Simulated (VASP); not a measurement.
Set up this calculation in VASP 6.6.1, as the native input.

* Task: single point
* Functional: LDA
* Potentials or basis: VASP PAW LDA potentials, release 64 (Al, Ru_pv)
* Cutoff: 520 eV
* k mesh: 20 × 20 × 20
* Occupations: gaussian, width 0.15 eV
* Spin: collinear spin, ferromagnetic start
* Starting moments: [0.0, 0.0, 0.375] μB
* Fixed moment: 0.375 μB
* Dipole correction: no
* Further INCAR settings: ALGO = Fast; EDIFF = 1e-06; NBANDS = 21

The structure of Al2Ru lies in POSCAR:

```
Al2Ru
1.0
   -1.5051732418      1.5051732418      4.0559750373
    1.5051732418     -1.5051732418      4.0559750373
    1.5051732418      1.5051732418     -4.0559750373
Al Ru
2 1
Direct
    0.6590860915      0.6590860915      0.0000000000
    0.3409139085      0.3409139085      0.0000000000
    0.0000000000      0.0000000000      0.0000000000
```

These files were run (other wordings do the same):

INCAR

```
PREC = Accurate
ENCUT = 520
EDIFF = 1E-6
ISMEAR = 0
SIGMA = 0.15
LREAL = F
LASPH = T
NELM = 150
ALGO = Fast
ISIF = 2
LWAVE = F
LCHARG = F
ISPIN = 2
MAGMOM = 0 0 0.375
LORBIT = 11
NUPDOWN = 0.375
LMAXMIX = 4
GGA = CA
NBANDS = 21
```

KPOINTS

```
regular mesh
0
Gamma
  20 20 20
```

Potentials or basis: VASP PAW LDA potentials, release 64 (Al, Ru_pv).

Run with:

```sh
$ cat potpaw_LDA.64/Al/POTCAR potpaw_LDA.64/Ru_pv/POTCAR > POTCAR
$ mpirun -np 1 vasp_std > vasp.out
```

It gave:

```yaml
Pressure: 21.4 GPa
Largest_force: 0.204 eV/Å
Net_moment: 0.38 μB per cell
Site_moments: Al +0.03; Ru +0.18 μB
Valence_electrons_inside_the_program's_atomic_spheres: Al 0.90; Ru 13.04
```

Caveat: the cell stands under pressure; the total moment is fixed, so each spin has its own Fermi level and the state may be an excited one.

Wall time 41 min on 1 thread of Oxide Virtual Turin-like Processor (shared host), peak memory 0.73 GiB.
